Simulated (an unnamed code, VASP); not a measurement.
One calculation of ZnS, two programs

POSCAR

```
ZnS
1.0
    3.9196143824      0.0000000000      0.0000000000
   -1.9598071912      3.3944856282      0.0000000000
    0.0000000000      0.0000000000      6.4313129044
Zn S
2 2
Direct
    0.3333333333      0.6666666667      0.0000487913
    0.6666666667      0.3333333333      0.5000487913
    0.3333333333      0.6666666667      0.3749512087
    0.6666666667      0.3333333333      0.8749512087
```

File INCAR.step1:

```
SYSTEM = ZnS
PREC     = Accurate       ! precision mode
ENCUT    = 520            ! plane-wave cutoff, eV
EDIFF    = 1E-5           ! SCF threshold, eV
ISMEAR   = 0              ! smearing method
SIGMA    = 0.01           ! smearing width, eV
LREAL    = .FALSE.        ! projectors in reciprocal space
LASPH    = .TRUE.         ! aspherical terms in the spheres
NELM     = 100            ! most SCF steps
ALGO     = Normal         ! electronic algorithm
ISIF     = 2              ! what is computed and relaxed
LWAVE    = .TRUE.         ! write WAVECAR
NBANDS   = 26             ! bands
GGA      = PE             ! functional
KPAR     = 4
```

File INCAR.step2:

```
SYSTEM = ZnS
PREC     = Accurate       ! precision mode
ENCUT    = 520            ! plane-wave cutoff, eV
EDIFF    = 1E-6           ! SCF threshold, eV
ISMEAR   = 0              ! smearing method
SIGMA    = 0.01           ! smearing width, eV
LREAL    = .FALSE.        ! projectors in reciprocal space
LASPH    = .TRUE.         ! aspherical terms in the spheres
NELM     = 100            ! most SCF steps
ALGO     = Normal         ! electronic algorithm
ISIF     = 2              ! what is computed and relaxed
LWAVE    = .FALSE.        ! write WAVECAR
LCHARG   = .TRUE.         ! write CHGCAR
GGA      = PE             ! functional
LHFCALC  = .TRUE.         ! exact exchange
HFSCREEN = 0.2079         ! screening, 1/A
PRECFOCK = Normal       
LVHAR    = .TRUE.       
NBANDS   = 26             ! bands
ISTART   = 1            
KPAR     = 4
```

KPOINTS

```
Automatic mesh
0
G
  6 6 4
  0 0 0
```

Input for the unnamed code:

```yaml
crystal:
  lattice:
    - [3.9196143824, 0.0, 0.0]
    - [-1.9598071912, 3.3944856282, 0.0]
    - [0.0, 0.0, 6.4313129044]
  atoms:
    - { symbol: Zn, position: [0.3333333333, 0.6666666667, 4.87913e-05] }
    - { symbol: Zn, position: [0.6666666667, 0.3333333333, 0.5000487913] }
    - { symbol: S, position: [0.3333333333, 0.6666666667, 0.3749512087] }
    - { symbol: S, position: [0.6666666667, 0.3333333333, 0.8749512087] }
kpoints:
  mp_grid: { grid: [6, 6, 4] }
  band_path:
    path:
      - [0.0, 0.0, 0.0]
      - [0.5, 0.0, 0.0]
      - [0.3333333333, 0.3333333333, 0.0]
      - [0.0, 0.0, 0.5]
      - [0.5, 0.0, 0.5]
      - [0.3333333333, 0.3333333333, 0.5]
    npoints: 1
hamiltonian:
  xc: hse06
scf:
  occupations: { method: fixed }
  n_extra_bands: 5
output:
  forces: true
  stress: true
  eigenvalues: true
```

Change from the starting cell: hydrostatic strain +3.0%.

Alike in both runs: task single point; functional HSE06; k mesh 6 × 6 × 4; no spin polarisation.

|  | VASP | unnamed code |
| --- | --- | --- |
| version | VASP 6.6.1 | unnamed code |
| potentials or method | VASP PAW PBE potentials, release 64 (Zn, S) | plane waves, PAW |
| plane-wave cutoff (eV) | 520 | 420 |
| occupations | gaussian, width 0.01 eV | fixed |
| valence electrons in the cell | 36 | 36 |

```csv
,VASP,unnamed code,unnamed code less VASP
gap on the k mesh at the Fermi level (eV),3.00,3.02,+0.014
pressure (GPa),-4.4,-4.4,0.00
"traceless stress, the component that is largest in VASP (GPa)",-0.19,-0.20,-0.003
```

The unnamed code's warnings: stress exchange threshold loose, stress scf threshold loose.

How long it took:

|  | unnamed code | VASP |
| --- | --- | --- |
| wall time | 41 s | not given |
| run on | 2 threads | 4 cores (one MPI rank each) |
| processor | AMD EPYC 7R13 (Zen 3) | Intel Xeon Platinum 8488C (Sapphire Rapids) |
| GPUs | 1 NVIDIA H100 GPU | none |
| launch command | not recorded | `mpirun -np 4 vasp_std > vasp.out` |

Each run was timed once on a host shared with other jobs, which can slow it. A run may also have computed things that aren't shown. The unnamed code was a development build.
